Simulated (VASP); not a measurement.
Wanted: the native input for a VASP 6.6.1 run.

| Item | Value |
| --- | --- |
| Task | single point |
| Functional | r2SCAN |
| Potentials or basis | VASP PAW PBE potentials, release 64 (Ag) |
| Cutoff | 520 eV |
| k mesh | 26 × 26 × 26 |
| Occupations | gaussian, width 0.15 eV |
| Spin | no spin polarisation |
| Dipole correction | no |
| Further INCAR settings | ALGO = Normal; EDIFF = 1e-07; NBANDS = 12 |

Crystal: Ag.

```
Ag
1.0
    -1.59341    1.59341    1.59341
     1.59341   -1.59341    1.59341
     1.59341    1.59341   -1.59341
Ag
1
Direct
  0.00000 0.00000 0.00000
```

This cell differs from its parent crystal: strain -0.025 along x and y, -0.025 along z.

These files were run (other wordings do the same):

POSCAR

```
Ag
1.0
   -1.5934109572      1.5934109572      1.5934109572
    1.5934109572     -1.5934109572      1.5934109572
    1.5934109572      1.5934109572     -1.5934109572
Ag
1
Direct
    0.0000000000      0.0000000000      0.0000000000
```

INCAR.step1

```
SYSTEM = Ag
PREC = Accurate
ENCUT = 520
ISMEAR = 0
SIGMA = 0.15
LREAL = .FALSE.
LASPH = .TRUE.
NELM = 80
NBANDS = 12
GGA = PE
ALGO = Normal
EDIFF = 1E-4
LWAVE = .TRUE.
LCHARG = .FALSE.
```

INCAR.step2

```
SYSTEM = Ag
PREC = Accurate
ENCUT = 520
EDIFF = 1E-7
ISMEAR = 0
SIGMA = 0.15
LREAL = .FALSE.
LASPH = .TRUE.
NELM = 80
ALGO = Normal
ISIF = 2
LWAVE = .FALSE.
LCHARG = .TRUE.
METAGGA = R2SCAN
LMIXTAU = .TRUE.
LELF = .TRUE.
LVHAR = .TRUE.
NBANDS = 12
ISTART = 1
```

KPOINTS

```
Automatic mesh
0
G
  26 26 26
  0 0 0
```

Potentials or basis: VASP PAW PBE potentials, release 64 (Ag).

Command:

```console
$ cat potpaw_PBE.64/Ag/POTCAR > POTCAR
$ cp INCAR.step1 INCAR
$ mpirun -np 1 vasp_std > vasp.out
$ cp INCAR.step2 INCAR
$ mpirun -np 1 vasp_std > vasp.out
```

It gave:

```
Pressure               : 9.4 GPa
Band gap on the k mesh : zero (an odd number of electrons rules out a gap without spin polarisation)
```

Caveat: the cell differs from its parent crystal (strain -0.025 along x and y, -0.025 along z); the cell stands under pressure; the PAW data sets were made with another functional, which shifts forces and pressure a little.

It took 6.9 min on 1 thread of AMD EPYC 7R13 Processor (Zen 3) (shared host), peak memory 0.19 GiB.
